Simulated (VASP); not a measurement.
# MnRu (P-6m2) in VASP: single point with LDA

Aim: the single point of MnRu with LDA.

Program: VASP 6.6.1. These are calculated values, not measurements. Logs are shortened: lines on timing, memory, paths and dates and some standing lists are left out, and cuts for length are marked.

### Step 1. The cell of the first run

The structure is hexagonal, space group P-6m2 (No. 187). Conventional cell: a = 2.625 Å, b = 2.625 Å, c = 4.066 Å, α = 90.00°, β = 90.00°, γ = 120.00°. Mn (site symmetry -6m2) has 6 Ru at 2.54 Å and 6 Mn at 2.63 Å within 3.3 Å. Ru (site symmetry -6m2) has 6 Mn at 2.54 Å and 6 Ru at 2.63 Å within 3.3 Å.

### Step 2. Single point, LDA, collinear spin, ferromagnetic start

INCAR reads:

```
PREC = Accurate
ENCUT = 500
EDIFF = 1E-6
ISMEAR = -1
SIGMA = 0.05
LREAL = False
LASPH = True
NELM = 200
ALGO = Normal
ISIF = 2
LWAVE = False
LCHARG = False
ISPIN = 2
MAGMOM = 4 1.5
LORBIT = 11
LMAXMIX = 4
GGA = CA
NBANDS = 24
GGA_COMPAT = False
```

KPOINTS reads:

```
Automatic mesh
0
Gamma
  11 11 7
```

POSCAR reads:

```
MnRu
1.0
    2.6252191426      0.0000000000      0.0000000000
   -1.3126095713      2.2735064680      0.0000000000
    0.0000000000      0.0000000000      4.0655071500
Mn Ru
1 1
Direct
    0.6666666667      0.3333333333      0.5000000000
    0.3333333333      0.6666666667      0.0000000000
```

Potentials or basis: VASP PAW LDA potentials, release 64 (Mn_pv, Ru_pv).

The run is started by

```console
> cat potpaw_LDA.64/Mn_pv/POTCAR potpaw_LDA.64/Ru_pv/POTCAR > POTCAR
> mpirun -np 1 vasp_std > vasp.out
```

OUTCAR:

```text
PREC = Accurate
   ENCUT = 500
   EDIFF = 1E-6
   ISMEAR = -1
   LREAL = False
   LASPH = True
   NELM = 200
   ISIF = 2
   ISPIN = 2
   LORBIT = 11
   GGA = CA

 ion  position               nearest neighbor table
   1  0.667  0.333  0.500-   2 2.54   2 2.54   2 2.54   2 2.54   2 2.54   2 2.54
   2  0.333  0.667  0.000-   1 2.54   1 2.54   1 2.54   1 2.54   1 2.54   1 2.54

  LATTYP: Found a hexagonal cell.
 ALAT       =     2.6252191426
 C/A-ratio  =     1.5486353440

  Lattice vectors:

 A1 = (   2.6252191426,   0.0000000000,   0.0000000000)
 A2 = (  -1.3126095713,   2.2735064680,   0.0000000000)
 A3 = (   0.0000000000,   0.0000000000,   4.0655071500)

Analysis of symmetry for initial positions (statically):
=====================================================================
 Subroutine PRICEL returns:
 Original cell was already a primitive cell.

 Routine SETGRP: Setting up the symmetry group for a
 hexagonal supercell.

 Subroutine GETGRP returns: Found 12 space group operations
 (whereof 12 operations were pure point group operations)
 out of a pool of 24 trial point group operations.

The static configuration has the point symmetry D_3h.

Analysis of symmetry for dynamics (positions and initial velocities):
=====================================================================
 Subroutine PRICEL returns:
 Original cell was already a primitive cell.

 Routine SETGRP: Setting up the symmetry group for a
 hexagonal supercell.

 Subroutine GETGRP returns: Found 12 space group operations
 (whereof 12 operations were pure point group operations)
 out of a pool of 24 trial point group operations.

The dynamic configuration has the point symmetry D_3h.

Analysis of structural, dynamic, and magnetic symmetry:
=====================================================================
 Subroutine PRICEL returns:
 Original cell was already a primitive cell.

 Routine SETGRP: Setting up the symmetry group for a
 hexagonal supercell.

 Subroutine GETGRP returns: Found 12 space group operations
 (whereof 12 operations were pure point group operations)
 out of a pool of 24 trial point group operations.

The overall configuration has the point symmetry D_3h.

 Subroutine INISYM returns: Found 12 space group operations
 (whereof 12 operations are pure point group operations),
 and found     1 'primitive' translations

----------------------------------------------------------------------------------------

                                     Primitive cell

  volume of cell :      24.2648

  direct lattice vectors                    reciprocal lattice vectors
     2.625219143  0.000000000  0.000000000     0.380920581  0.219924600  0.000000000
    -1.312609571  2.273506468  0.000000000     0.000000000  0.439849199  0.000000000
     0.000000000  0.000000000  4.065507150     0.000000000  0.000000000  0.245971773

  length of vectors
     2.625219143  2.625219143  4.065507150     0.439849199  0.439849199  0.245971773

  position of ions in fractional coordinates (direct lattice)
     0.666666667  0.333333333  0.500000000
     0.333333333  0.666666667  0.000000000

  ion indices of the primitive-cell ions
   primitive index   ion index
                 1           1
                 2           2

----------------------------------------------------------------------------------------

 KPOINTS: Automatic mesh

Automatic generation of k-mesh.
 Grid dimensions read from file:
 generate k-points for:   11   11    7

 Generating k-lattice:

  Cartesian coordinates                     Fractional coordinates (reciprocal lattice)
     0.034629144  0.019993145  0.000000000     0.090909091  0.000000000  0.000000000
     0.000000000  0.039986291  0.000000000     0.000000000  0.090909091  0.000000000
     0.000000000  0.000000000  0.035138825     0.000000000  0.000000000  0.142857143

  Length of vectors
     0.039986291  0.039986291  0.035138825

  Shift w.r.t. Gamma in fractional coordinates (k-lattice)
     0.000000000  0.000000000  0.000000000

 Subroutine IBZKPT returns following result:
 ===========================================

 Found     64 irreducible k-points:

 Following reciprocal coordinates:
            Coordinates               Weight
  0.000000  0.000000  0.000000      1.000000
  0.090909 -0.000000  0.000000      6.000000
  0.181818  0.000000  0.000000      6.000000
  0.272727  0.000000  0.000000      6.000000
  0.363636  0.000000  0.000000      6.000000
  0.454545 -0.000000  0.000000      6.000000
[... 16 lines left out ...]
  0.090909  0.090909  0.142857     12.000000
  0.181818  0.090909  0.142857     24.000000
 [... further k-points ...]
   k-points           NKPTS =     64   k-points in BZ     NKDIM =     64   number of bands    NBANDS=     24
   number of dos      NEDOS =    301   number of ions     NIONS =      2
   total plane-waves  NPLWV =  12000
   dimension x,y,z NGX =    20 NGY =   20 NGZ =   30
   dimension x,y,z NGXF=    40 NGYF=   40 NGZF=   60
   ions per type =               1   1
   NGX,Y,Z   is equivalent  to a cutoff of  12.67, 12.67, 12.27 a.u.
   NGXF,Y,Z  is equivalent  to a cutoff of  25.33, 25.33, 24.54 a.u.
 SYSTEM =  unknown system
   PREC   = accura    normal or accurate (medium, high low for compatibility)
   ISTART =      0    job   : 0-new  1-cont  2-samecut
   ICHARG =      2    charge: 1-file 2-atom 10-const
   ISPIN  =      2    spin polarized calculation?
   LNONCOLLINEAR =      F non collinear calculations
   LSORBIT =      F    spin-orbit coupling
   LASPH  =      T    aspherical Exc in radial PAW
   ENCUT  =  500.0 eV  36.75 Ry    6.06 a.u.   4.79  4.79  7.41*2*pi/ulx,y,z
   NELM   =    200;   NELMIN=  2; NELMDL= -5     # of ELM steps
   EDIFF  = 0.1E-05   stopping-criterion for ELM
   LREAL  =      F    real-space projection
   EDIFFG = 0.1E-04   stopping-criterion for IOM
   NSW    =      0    number of steps for IOM
   IBRION =     -1    ionic relax: 0-MD 1-quasi-New 2-CG
   NFREE  =      0    steps in history (QN), initial steepest desc. (CG)
   ISIF   =      2    stress and relaxation
   ISYM   =      2    0-nonsym 1-usesym 2-fastsym
   POTIM  = 0.5000    time-step for ionic-motion
   TEBEG  =    0.0;   TEEND  =   0.0 temperature during run
   PSTRESS=    0.0 pullay stress
   NELECT =      27.0000    total number of electrons
   NUPDOWN=      -1.0000    fix difference up-down
   EMIN   =  10.00;   EMAX   =-10.00  energy-range for DOS
   EFERMI =   0.00;   METHOD = LEGACY
   ISMEAR =    -1;   SIGMA  =   0.05  broadening in eV -4-tet -1-fermi 0-gaus
   EFERMI_NEDOS =   21; number of points for ismear=-14 and -15
   IALGO  =     38    algorithm
   IMIX   =      4    mixing-type and parameters
     AMIX     =   0.40;   BMIX     =  1.00
     AMIX_MAG =   1.60;   BMIX_MAG =  1.00
  volume/ion in A,a.u.               =      12.13        81.87
  Fermi-wavevector in a.u.,A,eV,Ry     =   1.696435  3.205798 39.156100  2.877892
  Thomas-Fermi vector in A             =   2.777298
   LORBIT       =     11    0 simple, 1 ext, 2 COOP (PROOUT), +10 PAW based schemes
   GGA     = CA    functional components
   LHFCALC =     F    Hartree Fock is set to
   AEXX    =    0.0000 exact exchange contribution
   IVDW    =     0    specifies the selected vdW correction
   LEPSILON=     F    determine dielectric tensor
   LRPA    =     F    only Hartree local field effects (RPA)
 spin polarized calculation
  energy-cutoff  :      500.00
  volume of cell :       24.26
 maximum number of plane-waves:       632
 NGX is ok and might be reduce to    20

 number of electron      27.0000017 magnetization       0.0003691

 Free energy of the ion-electron system (eV)
  ---------------------------------------------------
  ext. energy  EPLUGINS =         0.00000000
  ---------------------------------------------------
  free energy    TOTEN  =       -20.75866376 eV

  energy without entropy =      -20.73939026  energy(sigma->0) =      -20.74902701

 E-fermi :  11.5984     XC(G=0): -14.3783

 val. band max:       11.5902582238   @ k =   0.4545  -0.0000   0.4286
 cond. band min:      11.6247213240   @ k =   0.0909  -0.0000   0.0000
 fundamental gap:      0.0344631001
 Fermi energy:        11.5983689262

 spin component 1

 k-point     1 :       0.0000    0.0000    0.0000
  band No.  band energies     occupation
      1     -36.0369      1.00000
      2     -35.7158      1.00000
      3     -35.7158      1.00000
      4     -31.0711      1.00000
      5     -30.5917      1.00000
      6     -30.5917      1.00000
[... 16 lines left out ...]
     23      33.2788      0.00000
     24      34.9591      0.00000
[... 598 lines left out ...]
      2     -35.8728      1.00000
      3     -35.7607      1.00000
      4     -31.0614      1.00000
      5     -31.0291      1.00000
      6     -30.7223      1.00000
[... 16 lines left out ...]
     23      30.1940      0.00000
     24      32.0708      0.00000

 [... further k-points ...]

 spin component 2

 k-point     1 :       0.0000    0.0000    0.0000
  band No.  band energies     occupation
      1     -36.0365      1.00000
      2     -35.7154      1.00000
      3     -35.7154      1.00000
      4     -31.0712      1.00000
      5     -30.5918      1.00000
      6     -30.5918      1.00000
[... 16 lines left out ...]
     23      33.2789      0.00000
     24      34.9592      0.00000
[... 598 lines left out ...]
      2     -35.8724      1.00000
      3     -35.7603      1.00000
      4     -31.0615      1.00000
      5     -31.0292      1.00000
      6     -30.7223      1.00000
[... 16 lines left out ...]
     23      30.1940      0.00000
     24      32.0708      0.00000

 [... further k-points ...]

------------------------ aborting loop because EDIFF is reached ----------------------------------------

  FORCE on cell =-STRESS in cart. coord.  units (eV):
  Direction    XX          YY          ZZ          XY          YZ          ZX
  --------------------------------------------------------------------------------------
  -------------------------------------------------------------------------------------
  Total       -1.5877959     -1.5877959     -1.6247409     -0.0000000     -0.0000000     -0.0000000
  in kB     -104.8404263   -104.8404263   -107.2798653     -0.0000000     -0.0000000     -0.0000000
  external PRESSURE =    -105.6535726 kB  Pullay stress =       0.0000000 kB

 VOLUME and BASIS-vectors are now :
 -----------------------------------------------------------------------------
  energy-cutoff  :      500.00
  volume of cell :       24.26
      direct lattice vectors                 reciprocal lattice vectors
     2.625219143  0.000000000  0.000000000     0.380920581  0.219924600  0.000000000
    -1.312609571  2.273506468  0.000000000     0.000000000  0.439849199  0.000000000
     0.000000000  0.000000000  4.065507150     0.000000000  0.000000000  0.245971773

 POSITION                                       TOTAL-FORCE (eV/Angst)
 -----------------------------------------------------------------------------------
      1.31261      0.75784      2.03275         0.000000      0.000000      0.000000
     -0.00000      1.51567      0.00000        -0.000000     -0.000000      0.000000
 -----------------------------------------------------------------------------------
    total drift:                                0.000000     -0.000000      0.000000

  FREE ENERGIE OF THE ION-ELECTRON SYSTEM (eV)
  ---------------------------------------------------
  free  energy   TOTEN  =       -20.7586637609 eV

  energy  without entropy=      -20.7393902554  energy(sigma->0) =      -20.74902701

 total charge

# of ion       s       p       d       tot
------------------------------------------
    1        0.392   6.362   5.143  11.897
    2        0.444   6.348   6.015  12.808
--------------------------------------------------
tot          0.836  12.709  11.159  24.704

 magnetization (x)

# of ion       s       p       d       tot
------------------------------------------
    1        0.000   0.000   0.000   0.000
    2       -0.000   0.000  -0.000  -0.000
--------------------------------------------------
tot         -0.000   0.000   0.000   0.000
```

Wall time 49 s (1 thread of Intel Xeon (Emerald Rapids), shared host); peak memory 0.17 GiB.

Results:

```
Free energy                                           : -20.7587 eV
Pressure                                              : -10.6 GPa
Net moment                                            : 0.00 μB per cell
Valence electrons inside the program's atomic spheres : Mn 11.90; Ru 12.81
```

Caveat: the cell stands under tension; an empty level that is flat over the whole mesh can mark a ghost state of the potentials, or a narrow d or f band; the moments typed at the start vanished in this run.
